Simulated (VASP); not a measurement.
# C (P6_3/mmc) in VASP: single point with LDA

Aim: the single point of C with LDA.

Everything below comes from runs of VASP 6.6.1. Logs are shortened: lines on timing, memory, paths and dates and some standing lists are left out, and cuts for length are marked.

### Step 1. The cell of the first run

Symmetry: P6_3/mmc, No. 194, hexagonal system. The conventional cell has a = 2.460 Å, b = 2.460 Å, c = 6.700 Å, α = 90.00°, β = 90.00°, γ = 120.00°. C (site symmetry -6m2) has 3 C at 1.42 Å within 1.9 Å. Within 1.9 Å of C (site symmetry -6m2) lie 3 C at 1.42 Å.

### Step 2. Single point, LDA

Input file INCAR:

```
SYSTEM = C
  ALGO = Normal
  EDIFF = 1E-6
  ENCUT = 600
  GGA = CA
  GGA_COMPAT = .FALSE.
  ISIF = 2
  ISMEAR = 0
  LASPH = .TRUE.
  LCHARG = .FALSE.
  LREAL = .FALSE.
  LWAVE = .FALSE.
  NBANDS = 16
  NELM = 120
  PREC = Accurate
  SIGMA = 0.1
```

Input file KPOINTS:

```
k-points
0
G
  24 24 8
  0 0 0
```

Input file POSCAR:

```
C
1.0
    2.4600000000      0.0000000000      0.0000000000
   -1.2300000000      2.1304224933      0.0000000000
    0.0000000000      0.0000000000      6.7000000000
C
4
Direct
    0.3333333333      0.6666666667      0.2500000000
    0.6666666667      0.3333333333      0.2500000000
    0.3333333333      0.6666666667      0.7500000000
    0.0000000000      0.0000000000      0.7500000000
```

Potentials or basis: VASP PAW LDA potentials, release 64 (C).

The run is started by

```bash
> cat potpaw_LDA.64/C/POTCAR > POTCAR
> mpirun -np 1 vasp_std > vasp.out
```

OUTCAR:

```text
SYSTEM = C
   EDIFF = 1E-6
   ENCUT = 600
   GGA = CA
   ISIF = 2
   ISMEAR = 0
   LASPH = .TRUE.
   LREAL = .FALSE.
   NELM = 120
   PREC = Accurate

 ion  position               nearest neighbor table
   1  0.333  0.667  0.250-   2 1.42   2 1.42   2 1.42
   2  0.667  0.333  0.250-   1 1.42   1 1.42   1 1.42
   3  0.333  0.667  0.750-   4 1.42   4 1.42   4 1.42
   4  0.000  0.000  0.750-   3 1.42   3 1.42   3 1.42

  LATTYP: Found a hexagonal cell.
 ALAT       =     2.4600000000
 C/A-ratio  =     2.7235772358

  Lattice vectors:

 A1 = (   2.4600000000,   0.0000000000,   0.0000000000)
 A2 = (  -1.2300000000,   2.1304224933,   0.0000000000)
 A3 = (   0.0000000000,   0.0000000000,   6.7000000000)

Analysis of symmetry for initial positions (statically):
=====================================================================
 Subroutine PRICEL returns:
 Original cell was already a primitive cell.

 Routine SETGRP: Setting up the symmetry group for a
 hexagonal supercell.

 Subroutine GETGRP returns: Found 24 space group operations
 (whereof  6 operations were pure point group operations)
 out of a pool of 24 trial point group operations.

The static configuration has the point symmetry C_3v.
 The point group associated with its full space group is D_6h.

Analysis of symmetry for dynamics (positions and initial velocities):
=====================================================================
 Subroutine PRICEL returns:
 Original cell was already a primitive cell.

 Routine SETGRP: Setting up the symmetry group for a
 hexagonal supercell.

 Subroutine GETGRP returns: Found 24 space group operations
 (whereof  6 operations were pure point group operations)
 out of a pool of 24 trial point group operations.

The dynamic configuration has the point symmetry C_3v.
 The point group associated with its full space group is D_6h.

 Subroutine INISYM returns: Found 24 space group operations
 (whereof  6 operations are pure point group operations),
 and found     1 'primitive' translations

----------------------------------------------------------------------------------------

                                     Primitive cell

  volume of cell :      35.1136

  direct lattice vectors                    reciprocal lattice vectors
     2.460000000  0.000000000  0.000000000     0.406504065  0.234695231  0.000000000
    -1.230000000  2.130422493  0.000000000     0.000000000  0.469390463  0.000000000
     0.000000000  0.000000000  6.700000000     0.000000000  0.000000000  0.149253731

  length of vectors
     2.460000000  2.460000000  6.700000000     0.469390463  0.469390463  0.149253731

  position of ions in fractional coordinates (direct lattice)
     0.333333333  0.666666667  0.250000000
     0.666666667  0.333333333  0.250000000
     0.333333333  0.666666667  0.750000000
     0.000000000  0.000000000  0.750000000

  ion indices of the primitive-cell ions
   primitive index   ion index
                 1           1
                 2           2
                 3           3
                 4           4

----------------------------------------------------------------------------------------

 KPOINTS: k-points

Automatic generation of k-mesh.
 Grid dimensions read from file:
 generate k-points for:   24   24    8

 Generating k-lattice:

  Cartesian coordinates                     Fractional coordinates (reciprocal lattice)
     0.016937669  0.009778968  0.000000000     0.041666667  0.000000000  0.000000000
     0.000000000  0.019557936  0.000000000     0.000000000  0.041666667  0.000000000
     0.000000000  0.000000000  0.018656716     0.000000000  0.000000000  0.125000000

  Length of vectors
     0.019557936  0.019557936  0.018656716

  Shift w.r.t. Gamma in fractional coordinates (k-lattice)
     0.000000000  0.000000000  0.000000000

 Subroutine IBZKPT returns following result:
 ===========================================

 Found    305 irreducible k-points:

 Following reciprocal coordinates:
            Coordinates               Weight
  0.000000  0.000000  0.000000      1.000000
  0.041667 -0.000000  0.000000      6.000000
  0.083333 -0.000000  0.000000      6.000000
  0.125000  0.000000  0.000000      6.000000
  0.166667 -0.000000  0.000000      6.000000
  0.208333 -0.000000  0.000000      6.000000
[... 16 lines left out ...]
  0.416667  0.041667  0.000000     12.000000
  0.458333  0.041667  0.000000     12.000000
 [... further k-points ...]
   k-points           NKPTS =    305   k-points in BZ     NKDIM =    305   number of bands    NBANDS=     16
   number of dos      NEDOS =    301   number of ions     NIONS =      4
   total plane-waves  NPLWV =  21600
   dimension x,y,z NGX =    20 NGY =   20 NGZ =   54
   dimension x,y,z NGXF=    40 NGYF=   40 NGZF=  108
   ions per type =               4
   NGX,Y,Z   is equivalent  to a cutoff of  13.52, 13.52, 13.40 a.u.
   NGXF,Y,Z  is equivalent  to a cutoff of  27.03, 27.03, 26.80 a.u.
 SYSTEM =  C
   PREC   = accura    normal or accurate (medium, high low for compatibility)
   ISTART =      0    job   : 0-new  1-cont  2-samecut
   ICHARG =      2    charge: 1-file 2-atom 10-const
   ISPIN  =      1    spin polarized calculation?
   LNONCOLLINEAR =      F non collinear calculations
   LSORBIT =      F    spin-orbit coupling
   LASPH  =      T    aspherical Exc in radial PAW
   ENCUT  =  600.0 eV  44.10 Ry    6.64 a.u.   4.91  4.91 13.38*2*pi/ulx,y,z
   NELM   =    120;   NELMIN=  2; NELMDL= -5     # of ELM steps
   EDIFF  = 0.1E-05   stopping-criterion for ELM
   LREAL  =      F    real-space projection
   EDIFFG = 0.1E-04   stopping-criterion for IOM
   NSW    =      0    number of steps for IOM
   IBRION =     -1    ionic relax: 0-MD 1-quasi-New 2-CG
   NFREE  =      0    steps in history (QN), initial steepest desc. (CG)
   ISIF   =      2    stress and relaxation
   ISYM   =      2    0-nonsym 1-usesym 2-fastsym
   POTIM  = 0.5000    time-step for ionic-motion
   TEBEG  =    0.0;   TEEND  =   0.0 temperature during run
   PSTRESS=    0.0 pullay stress
   NELECT =      16.0000    total number of electrons
   NUPDOWN=      -1.0000    fix difference up-down
   EMIN   =  10.00;   EMAX   =-10.00  energy-range for DOS
   EFERMI =   0.00;   METHOD = LEGACY
   ISMEAR =     0;   SIGMA  =   0.10  broadening in eV -4-tet -1-fermi 0-gaus
   EFERMI_NEDOS =   21; number of points for ismear=-14 and -15
   IALGO  =     38    algorithm
   IMIX   =      4    mixing-type and parameters
     AMIX     =   0.40;   BMIX     =  1.00
     AMIX_MAG =   1.60;   BMIX_MAG =  1.00
  volume/ion in A,a.u.               =       8.78        59.24
  Fermi-wavevector in a.u.,A,eV,Ry     =   1.259765  2.380611 21.592560  1.587008
  Thomas-Fermi vector in A             =   2.393309
   LORBIT       =      0    0 simple, 1 ext, 2 COOP (PROOUT), +10 PAW based schemes
   GGA     = CA    functional components
   LHFCALC =     F    Hartree Fock is set to
   AEXX    =    0.0000 exact exchange contribution
   IVDW    =     0    specifies the selected vdW correction
   LEPSILON=     F    determine dielectric tensor
   LRPA    =     F    only Hartree local field effects (RPA)
 non-spin polarized calculation
 Gauss-broadening in eV      SIGMA  =   0.10
  energy-cutoff  :      600.00
  volume of cell :       35.11
 maximum number of plane-waves:      1204
 NGX is ok and might be reduce to    20

 number of electron      16.0000000 magnetization

 Free energy of the ion-electron system (eV)
  ---------------------------------------------------
  ext. energy  EPLUGINS =         0.00000000
  ---------------------------------------------------
  free energy    TOTEN  =       -40.45358540 eV

  energy without entropy =      -40.45315156  energy(sigma->0) =      -40.45336848

 E-fermi :   4.5884     XC(G=0): -10.7756

 val. band max:        4.5846601200   @ k =   0.3333   0.3333   0.5000
 cond. band min:       4.5888585436   @ k =   0.3333   0.3333   0.2500
 fundamental gap:      0.0041984236
 Fermi energy:         4.5884378536

 k-point     1 :       0.0000    0.0000    0.0000
  band No.  band energies     occupation
      1     -14.8827      2.00000
      2     -14.5589      2.00000
      3      -4.0344      2.00000
      4      -1.9628      2.00000
      5       1.5954      2.00000
      6       1.5954      2.00000
[... 8 lines left out ...]
     15      15.9343      0.00000
     16      16.1489      0.00000

 k-point     2 :       0.0417   -0.0000    0.0000
  band No.  band energies     occupation
      1     -14.8413      2.00000
      2     -14.5184      2.00000
      3      -3.9836      2.00000
      4      -1.9153      2.00000
      5       1.4280      2.00000
      6       1.4514      2.00000
[... 8 lines left out ...]
     15      15.7866      0.00000
     16      16.0107      0.00000

 k-point     3 :       0.0833   -0.0000    0.0000
  band No.  band energies     occupation
      1     -14.7173      2.00000
      2     -14.3968      2.00000
      3      -3.8314      2.00000
      4      -1.7735      2.00000
      5       0.9513      2.00000
      6       0.9859      2.00000
[... 8 lines left out ...]
     15      15.3584      0.00000
     16      15.6100      0.00000

 k-point     4 :       0.1250    0.0000    0.0000
  band No.  band energies     occupation
      1     -14.5109      2.00000
      2     -14.1945      2.00000
      3      -3.5787      2.00000
      4      -1.5384      2.00000
      5       0.2267      2.00000
      6       0.2764      2.00000
[... 8 lines left out ...]
     15      14.9451      0.00000
     16      15.1360      0.00000
[... 324 lines left out ...]
 k-point    22 :       0.3750    0.0417    0.0000
  band No.  band energies     occupation
      1     -11.2093      2.00000
      2     -10.9587      2.00000
      3      -6.5528      2.00000
      4      -6.3864      2.00000
      5      -1.6985      2.00000
      6      -1.6388      2.00000
[... 8 lines left out ...]
     15      18.2120      0.00000
     16      20.2413      0.00000

 k-point    23 :       0.4167    0.0417    0.0000
  band No.  band energies     occupation
      1     -10.4431      2.00000
      2     -10.2111      2.00000
      3      -7.5516      2.00000
      4      -7.3725      2.00000
      5      -1.8611      2.00000
      6      -1.8005      2.00000
[... 8 lines left out ...]
     15      17.9966      0.00000
     16      19.7108      0.00000

 k-point    24 :       0.4583    0.0417    0.0000
  band No.  band energies     occupation
      1      -9.6774      2.00000
      2      -9.4931      2.00000
      3      -8.4015      2.00000
      4      -8.2446      2.00000
      5      -1.9431      2.00000
      6      -1.8820      2.00000
[... 8 lines left out ...]
     15      18.3259      0.00000
     16      19.3323      0.00000

 [... further k-points ...]

------------------------ aborting loop because EDIFF is reached ----------------------------------------

  FORCE on cell =-STRESS in cart. coord.  units (eV):
  Direction    XX          YY          ZZ          XY          YZ          ZX
  --------------------------------------------------------------------------------------
  -------------------------------------------------------------------------------------
  Total       -1.5545197     -1.5545197     -0.1270081     -0.0000000     -0.0000000      0.0000000
  in kB      -70.9301961    -70.9301961     -5.7951724     -0.0000000     -0.0000000      0.0000000
  external PRESSURE =     -49.2185215 kB  Pullay stress =       0.0000000 kB

 VOLUME and BASIS-vectors are now :
 -----------------------------------------------------------------------------
  energy-cutoff  :      600.00
  volume of cell :       35.11
      direct lattice vectors                 reciprocal lattice vectors
     2.460000000  0.000000000  0.000000000     0.406504065  0.234695231  0.000000000
    -1.230000000  2.130422493  0.000000000     0.000000000  0.469390463  0.000000000
     0.000000000  0.000000000  6.700000000     0.000000000  0.000000000  0.149253731

 POSITION                                       TOTAL-FORCE (eV/Angst)
 -----------------------------------------------------------------------------------
     -0.00000      1.42028      1.67500         0.000000     -0.000000      0.000000
      1.23000      0.71014      1.67500        -0.000000     -0.000000     -0.000000
     -0.00000      1.42028      5.02500        -0.000000      0.000000      0.000000
      0.00000      0.00000      5.02500         0.000000      0.000000     -0.000000
 -----------------------------------------------------------------------------------
    total drift:                                0.000001     -0.000001     -0.000000

  FREE ENERGIE OF THE ION-ELECTRON SYSTEM (eV)
  ---------------------------------------------------
  free  energy   TOTEN  =       -40.4535853958 eV

  energy  without entropy=      -40.4531515609  energy(sigma->0) =      -40.45336848
```

Wall time 2.1 min (1 thread of Intel Xeon Platinum 8259CL at 2.50GHz (Skylake/Cascade Lake), shared host); peak memory 0.25 GiB.

Results:

```
Free energy            : -40.4536 eV
Pressure               : -4.9 GPa
Band gap on the k mesh : zero (bands 8 and 9 overlap by 0.03 eV)
```

Levels at points of the mesh, in eV from the Fermi level:
```
           k point  band 4  band 5  band 6  band 7  band 8  band 9  band 10  band 11  band 12  band 13
(0.00, 0.00, 0.00)   -6.55   -2.99   -2.99   -2.97   -2.97    3.89     8.33     8.33     8.38     8.38
(0.50, 0.00, 0.00)  -13.09   -6.40   -6.35   -2.79   -2.07    1.46     2.18     7.35     7.77    10.93
(0.00, 0.00, 0.50)   -7.69   -2.98   -2.98   -2.98   -2.98    6.56     6.56     8.35     8.35     8.35
(0.50, 0.00, 0.50)  -13.15   -6.38   -6.38   -2.36   -2.36    1.60     1.60     7.56     7.56    12.24
```

Caveat: the stress differs along the axes, from -7 to -1 GPa.
